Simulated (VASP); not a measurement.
# SnO2 (P1) in VASP: relaxation of cell and atoms with PBE

Aim: the relaxation of cell and atoms of SnO2 with PBE.

Program: VASP 6.6.1. These are calculated values, not measurements. Logs are shortened: lines on timing, memory, paths and dates and some standing lists are left out, and cuts for length are marked.

## Step 1: The cell of the first run

The typed cell holds 12 atoms: a = 5.797 Å, b = 5.861 Å, c = 5.872 Å, α = 108.28°, β = 107.92°, γ = 113.08°.

## Step 2: Relaxation of cell and atoms, PBE

The input, INCAR:

```
SYSTEM = SnO2
  ALGO = Normal
  EDIFF = 1E-7
  EDIFFG = -0.025
  ENCUT = 600
  GGA = PE
  GGA_COMPAT = .False.
  IBRION = 2
  ISIF = 3
  ISMEAR = 0
  LASPH = .True.
  LCHARG = .False.
  LREAL = .False.
  LWAVE = .False.
  NELM = 120
  NELMIN = 4
  NSW = 80
  PREC = Accurate
  SIGMA = 0.1
```

The input, KPOINTS:

```
k-points
0
Gamma
  4 4 4
  0 0 0
```

The input, POSCAR:

```
SnO2
1.0
   -3.1851655910     -3.4007337359      3.4496924611
   -3.2423161864      3.4728509079     -3.4317921553
    3.2611853260     -3.4646056880     -3.4414473168
Sn O
4 8
Direct
    0.7642620905      0.2653769127      0.0080300795
    0.2578784212      0.7530941888      1.0059399490
    1.0014223102      0.9950802793      0.5012102312
    0.5093554358      0.4925632410      0.4775042061
    0.9910499151      0.3054581017      0.8040682411
    0.5601553812      0.7462717246      0.3040366569
    0.4917375224      0.8044178891      0.8139094324
    0.9350417139      0.7484122749      0.6870624393
    0.0594236418      0.2695369635      0.3097968452
    0.4465508575      0.2524854716      0.6987034259
    0.4885277601      0.1771777395      0.1908119920
   -0.0054050497      0.6901252134      0.1989265013
```

Potentials or basis: VASP PAW PBE potentials, release 64 (Sn_d, O).

On the command line:

```sh
cat potpaw_PBE.64/Sn_d/POTCAR potpaw_PBE.64/O/POTCAR > POTCAR
mpirun -np 1 vasp_std > vasp.out
```

OUTCAR:

```text
SYSTEM = SnO2
   EDIFF = 1E-7
   EDIFFG = -0.025
   ENCUT = 600
   GGA = PE
   IBRION = 2
   ISIF = 3
   ISMEAR = 0
   LASPH = .True.
   LREAL = .False.
   NELM = 120
   NELMIN = 4
   NSW = 80
   PREC = Accurate

 ion  position               nearest neighbor table
   1  0.764  0.265  0.008-  12 1.99   5 2.03   9 2.04  10 2.11   7 2.17  11 2.18   2 3.16   2 3.27
                             4 3.65   3 3.71   4 3.73
   2  0.258  0.753  0.006-  11 1.99   7 2.01   6 2.09   5 2.10  12 2.15   8 2.19   1 3.16   1 3.27
                             4 3.69   3 3.74   4 3.75
   3  0.001  0.995  0.501-   6 2.05   8 2.06  12 2.06  10 2.07   5 2.14   9 2.22   4 3.12   4 3.31
                             1 3.71   2 3.74
   4  0.509  0.493  0.478-   8 1.98  11 2.00   6 2.03   9 2.10  10 2.20   7 2.29   3 3.12   3 3.31
                             1 3.65   2 3.69   1 3.73   2 3.75
   5  0.991  0.305  0.804-   1 2.03   2 2.10   3 2.14
   6  0.560  0.746  0.304-   4 2.03   3 2.05   2 2.09
   7  0.492  0.804  0.814-   2 2.01   1 2.17   4 2.29
   8  0.935  0.748  0.687-   4 1.98   3 2.06   2 2.19
   9  0.059  0.270  0.310-   1 2.04   4 2.10   3 2.22
  10  0.447  0.252  0.699-   3 2.07   1 2.11   4 2.20
  11  0.489  0.177  0.191-   2 1.99   4 2.00   1 2.18
  12  0.995  0.690  0.199-   1 1.99   3 2.06   2 2.15

  LATTYP: Found a triclinic cell.
 ALAT       =     6.4279112709
 B/A-ratio  =     2.6256365275
 C/A-ratio  =     1.7493126761
 COS(alpha) =     0.0047879981
 COS(beta)  =     0.2637282456
 COS(gamma) =     0.9578065331

  Lattice vectors:

 A1 = (   6.4274817774,  -0.0721171720,  -0.0179003058)
 A2 = (  16.1161488808,  -3.6088400320,  -3.4772479284)
 A3 = (   3.0902767164,  10.2578279399,   3.4153018667)

Analysis of symmetry for initial positions (statically):
=====================================================================
 Subroutine PRICEL returns:
 Original cell was already a primitive cell.

 Routine SETGRP: Setting up the symmetry group for a
 triclinic supercell.

 Subroutine GETGRP returns: Found  1 space group operations
 (whereof  1 operations were pure point group operations)
 out of a pool of  2 trial point group operations.

The static configuration has the point symmetry C_1 .

Analysis of symmetry for dynamics (positions and initial velocities):
=====================================================================
 Subroutine PRICEL returns:
 Original cell was already a primitive cell.

 Routine SETGRP: Setting up the symmetry group for a
 triclinic supercell.

 Subroutine GETGRP returns: Found  1 space group operations
 (whereof  1 operations were pure point group operations)
 out of a pool of  2 trial point group operations.

The dynamic configuration has the point symmetry C_1 .

 Subroutine INISYM returns: Found  1 space group operations
 (whereof  1 operations are pure point group operations),
 and found     1 'primitive' translations

----------------------------------------------------------------------------------------

                                     Primitive cell

  volume of cell :     151.6270

  direct lattice vectors                    reciprocal lattice vectors
    -3.185165591 -3.400733736  3.449692461    -0.157237480 -0.147401040 -0.000608489
    -3.242316186  3.472850908 -3.431792155    -0.156009664 -0.001902741 -0.145922379
     3.261185326 -3.464605688 -3.441447317    -0.002042224 -0.145856785 -0.145672381

  length of vectors
     5.797469091  5.860930394  5.872170122     0.215525084  0.213625786  0.206152407

  position of ions in fractional coordinates (direct lattice)
     0.764262090  0.265376913  0.008030080
     0.257878421  0.753094189  0.005939949
     0.001422310  0.995080279  0.501210231
     0.509355436  0.492563241  0.477504206
     0.991049915  0.305458102  0.804068241
     0.560155381  0.746271725  0.304036657
     0.491737522  0.804417889  0.813909432
     0.935041714  0.748412275  0.687062439
     0.059423642  0.269536964  0.309796845
     0.446550858  0.252485472  0.698703426
     0.488527760  0.177177740  0.190811992
     0.994594950  0.690125213  0.198926501

  ion indices of the primitive-cell ions
   primitive index   ion index
[... 30 lines left out ...]

  Shift w.r.t. Gamma in fractional coordinates (k-lattice)
     0.000000000  0.000000000  0.000000000

 Subroutine IBZKPT returns following result:
 ===========================================

 Found     36 irreducible k-points:

 Following reciprocal coordinates:
            Coordinates               Weight
  0.000000  0.000000  0.000000      1.000000
  0.250000  0.000000  0.000000      2.000000
  0.500000  0.000000  0.000000      1.000000
 -0.000000  0.250000  0.000000      2.000000
  0.250000  0.250000  0.000000      2.000000
  0.500000  0.250000  0.000000      2.000000
[... 16 lines left out ...]
  0.000000 -0.250000  0.250000      2.000000
  0.250000 -0.250000  0.250000      2.000000
 [... further k-points ...]
   k-points           NKPTS =     36   k-points in BZ     NKDIM =     36   number of bands    NBANDS=     62
   number of dos      NEDOS =    301   number of ions     NIONS =     12
   total plane-waves  NPLWV = 110592
   dimension x,y,z NGX =    48 NGY =   48 NGZ =   48
   dimension x,y,z NGXF=    96 NGYF=   96 NGZF=   96
   ions per type =               4   8
   NGX,Y,Z   is equivalent  to a cutoff of  13.76, 13.62, 13.59 a.u.
   NGXF,Y,Z  is equivalent  to a cutoff of  27.53, 27.23, 27.18 a.u.
 SYSTEM =  SnO2
   PREC   = accura    normal or accurate (medium, high low for compatibility)
   ISTART =      0    job   : 0-new  1-cont  2-samecut
   ICHARG =      2    charge: 1-file 2-atom 10-const
   ISPIN  =      1    spin polarized calculation?
   LNONCOLLINEAR =      F non collinear calculations
   LSORBIT =      F    spin-orbit coupling
   LASPH  =      T    aspherical Exc in radial PAW
   ENCUT  =  600.0 eV  44.10 Ry    6.64 a.u.  11.58 11.71 11.73*2*pi/ulx,y,z
   NELM   =    120;   NELMIN=  4; NELMDL= -5     # of ELM steps
   EDIFF  = 0.1E-06   stopping-criterion for ELM
   LREAL  =      F    real-space projection
   EDIFFG = -.3E-01   stopping-criterion for IOM
   NSW    =     80    number of steps for IOM
   IBRION =      2    ionic relax: 0-MD 1-quasi-New 2-CG
   NFREE  =      1    steps in history (QN), initial steepest desc. (CG)
   ISIF   =      3    stress and relaxation
   ISYM   =      2    0-nonsym 1-usesym 2-fastsym
   POTIM  = 0.5000    time-step for ionic-motion
   TEBEG  =    0.0;   TEEND  =   0.0 temperature during run
   PSTRESS=    0.0 pullay stress
   NELECT =     104.0000    total number of electrons
   NUPDOWN=      -1.0000    fix difference up-down
   EMIN   =  10.00;   EMAX   =-10.00  energy-range for DOS
   EFERMI =   0.00;   METHOD = LEGACY
   ISMEAR =     0;   SIGMA  =   0.10  broadening in eV -4-tet -1-fermi 0-gaus
   EFERMI_NEDOS =   21; number of points for ismear=-14 and -15
   IALGO  =     38    algorithm
   IMIX   =      4    mixing-type and parameters
     AMIX     =   0.40;   BMIX     =  1.00
     AMIX_MAG =   1.60;   BMIX_MAG =  1.00
  volume/ion in A,a.u.               =      12.64        85.27
  Fermi-wavevector in a.u.,A,eV,Ry     =   1.443756  2.728303 28.360412  2.084431
  Thomas-Fermi vector in A             =   2.562128
   LORBIT       =      0    0 simple, 1 ext, 2 COOP (PROOUT), +10 PAW based schemes
   GGA     = PE    functional components
   LHFCALC =     F    Hartree Fock is set to
   AEXX    =    0.0000 exact exchange contribution
   IVDW    =     0    specifies the selected vdW correction
   LEPSILON=     F    determine dielectric tensor
   LRPA    =     F    only Hartree local field effects (RPA)
 conjugate gradient relaxation of ions
 non-spin polarized calculation
 Gauss-broadening in eV      SIGMA  =   0.10
  energy-cutoff  :      600.00
  volume of cell :      151.63
 maximum number of plane-waves:      5091
 NGX is ok and might be reduce to    48

--------------------------------------- Ionic step        1  -------------------------------------------

 number of electron     104.0000004 magnetization

 Free energy of the ion-electron system (eV)
  ---------------------------------------------------
  ext. energy  EPLUGINS =         0.00000000
  ---------------------------------------------------
  free energy    TOTEN  =       -73.93049724 eV

  energy without entropy =      -73.93049665  energy(sigma->0) =      -73.93049694

------------------------ aborting loop because EDIFF is reached ----------------------------------------

  FORCE on cell =-STRESS in cart. coord.  units (eV):
  Direction    XX          YY          ZZ          XY          YZ          ZX
  --------------------------------------------------------------------------------------
  -------------------------------------------------------------------------------------
  Total        4.2987108      1.0440544      2.3740673      1.9966627      0.0924695      1.3591514
  in kB       45.4226427     11.0320776     25.0857561     21.0978827      0.9770856     14.3615730
  external PRESSURE =      27.1801588 kB  Pullay stress =       0.0000000 kB
[... 119 lines left out ...]
  FREE ENERGIE OF THE ION-ELECTRON SYSTEM (eV)
  ---------------------------------------------------
  free  energy   TOTEN  =       -74.4868216971 eV

  energy  without entropy=      -74.4868047299  energy(sigma->0) =      -74.48681321

[... ionic steps 4 to 15 ...]

--------------------------------------- Ionic step       16  -------------------------------------------

 number of electron     104.0000001 magnetization

------------------------ aborting loop because EDIFF is reached ----------------------------------------
[... 87 lines left out ...]
--------------------------------------- Ionic step       18  -------------------------------------------

 number of electron     104.0000000 magnetization

 Free energy of the ion-electron system (eV)
  ---------------------------------------------------
  ext. energy  EPLUGINS =         0.00000000
  ---------------------------------------------------
  free energy    TOTEN  =       -74.64083899 eV

  energy without entropy =      -74.64083893  energy(sigma->0) =      -74.64083896

 E-fermi :   5.8282     XC(G=0): -10.9653

 val. band max:        5.5069572997   @ k =   0.0000   0.0000   0.0000
 cond. band min:       6.1495131391   @ k =   0.0000   0.0000   0.0000
 fundamental gap:      0.6425558394
 Fermi energy:         5.8282378464

 k-point     1 :       0.0000    0.0000    0.0000
  band No.  band energies     occupation
      1     -15.5261      2.00000
      2     -15.3198      2.00000
      3     -15.3197      2.00000
      4     -14.9070      2.00000
      5     -14.9067      2.00000
      6     -14.8651      2.00000
[... 1549 lines left out ...]
     61      15.3636      0.00000
     62      15.6627      0.00000

 [... further k-points ...]

------------------------ aborting loop because EDIFF is reached ----------------------------------------

  FORCE on cell =-STRESS in cart. coord.  units (eV):
  Direction    XX          YY          ZZ          XY          YZ          ZX
  --------------------------------------------------------------------------------------
  -------------------------------------------------------------------------------------
  Total       -0.0104488     -0.0089396     -0.0098540     -0.0123079     -0.0008274      0.0023300
  in kB       -0.1106910     -0.0947035     -0.1043903     -0.1303864     -0.0087653      0.0246833
  external PRESSURE =      -0.1032616 kB  Pullay stress =       0.0000000 kB
[... 27 lines left out ...]
  FREE ENERGIE OF THE ION-ELECTRON SYSTEM (eV)
  ---------------------------------------------------
  free  energy   TOTEN  =       -74.6408389925 eV

  energy  without entropy=      -74.6408389345  energy(sigma->0) =      -74.64083896

 reached required accuracy - stopping structural energy minimisation
```

It took 63 min on 1 thread of AMD EPYC 9R45 (Zen 5), shared host; peak memory 0.5 GiB.

What came out:

```
Free energy                           : -74.6408 eV
Relaxed volume                        : 12.60 Å³/atom
Relaxed cell                          : a = 5.818 Å, b = 5.817 Å, c = 5.816 Å, α = 108.09°, β = 108.10°, γ = 112.27°
Space group after relaxing (to 0.1 Å) : P4_2/mnm (No. 136)
Energy gained by relaxing             : 59.2 meV/atom
Ionic steps                           : 18
Pressure after relaxing               : 0.0 GPa
Largest force after relaxing          : 0.023 eV/Å
Band gap on the k mesh                : 0.64 eV
```

Forces in eV/Å, atoms in the order of the input:
```
Sn   0.015  0.003  0.007
Sn   0.002  0.006 -0.011
Sn   0.004 -0.002  0.002
Sn  -0.011  0.001 -0.012
O    0.001 -0.001  0.009
O   -0.011 -0.007 -0.019
O    0.006  0.003  0.003
O   -0.003  0.001 -0.008
O   -0.004 -0.008  0.004
O   -0.004  0.000  0.005
O   -0.001  0.001  0.005
O    0.007  0.002  0.015
```

The path:
| step | energy change (eV) | largest force (eV/Å) | pressure (GPa) | volume (Å³) |
| --- | --- | --- | --- | --- |
| 1 | 0.0000 | 3.4963 | 2.72 | 151.63 |
| 2 | -0.3756 | 2.4891 | -4.76 | 156.36 |
| 3 | -0.5563 | 1.2284 | -3.07 | 154.55 |
| 4 | -0.6724 | 0.6781 | 1.57 | 150.22 |
| 5 | -0.6774 | 0.5390 | 0.70 | 150.92 |
| 6 | -0.6990 | 0.2708 | -0.31 | 151.50 |
| 7 | -0.6992 | 0.2384 | -0.24 | 151.46 |
| 8 | -0.7051 | 0.1139 | -0.01 | 151.21 |
| 9 | -0.7053 | 0.1540 | 0.03 | 151.17 |
| 10 | -0.7079 | 0.0732 | 0.09 | 151.12 |
| 11 | -0.7082 | 0.0769 | 0.12 | 151.10 |
| 12 | -0.7093 | 0.0466 | -0.09 | 151.30 |
| 13 | -0.7094 | 0.0551 | -0.18 | 151.38 |
| 14 | -0.7099 | 0.0373 | 0.09 | 151.17 |
| 15 | -0.7099 | 0.0374 | 0.09 | 151.17 |
| 16 | -0.7102 | 0.0286 | -0.02 | 151.25 |
| 17 | -0.7102 | 0.0318 | -0.04 | 151.26 |
| 18 | -0.7103 | 0.0227 | -0.01 | 151.24 |

Final structure:
```
CELL_PARAMETERS angstrom
-3.24204 -3.41605 3.41594
-3.24156 3.41550 -3.41579
3.24145 -3.41425 -3.41447
ATOMIC_POSITIONS crystal
Sn 0.75021 0.25095 0.00073
Sn 0.25019 0.74954 0.99941
Sn 0.99972 0.99998 0.49995
Sn 0.49992 0.49975 0.50004
O 0.99902 0.30626 0.80605
O 0.55622 0.74812 0.30489
O 0.50049 0.80719 0.80640
O 0.94343 0.74956 0.69307
O 0.05643 0.25040 0.30688
O 0.44324 0.25087 0.69456
O 0.50012 0.19309 0.19402
O 0.00102 0.69430 0.19401
```

Levels at points of the mesh, in eV from the valence-band top:
```tsv
k point	band 49	band 50	band 51	band 52	band 53	band 54	band 55	band 56
(0.00, 0.00, 0.00)	-0.78	-0.74	-0.74	0.00	0.64	4.32	4.32	5.67
(0.50, 0.00, 0.00)	-0.81	-0.81	-0.49	-0.48	3.98	3.98	5.58	5.58
(0.00, 0.50, 0.00)	-0.81	-0.80	-0.49	-0.48	3.98	3.98	5.58	5.58
(0.50, 0.50, 0.00)	-0.75	-0.75	-0.61	-0.61	3.86	3.86	5.82	5.82
(0.00, 0.00, 0.50)	-0.75	-0.75	-0.60	-0.60	3.85	3.85	5.82	5.82
(0.50, 0.00, 0.50)	-0.81	-0.80	-0.49	-0.48	3.98	3.98	5.58	5.58
(0.00, 0.50, 0.50)	-0.81	-0.81	-0.49	-0.48	3.98	3.98	5.58	5.58
(0.50, 0.50, 0.50)	-1.18	-1.18	-0.85	-0.85	4.25	4.25	5.56	5.56
```

Caveat: semilocal functionals underestimate gaps, and a narrow one can read as zero; spin-orbit coupling is left out, which moves the levels of the heavy elements.
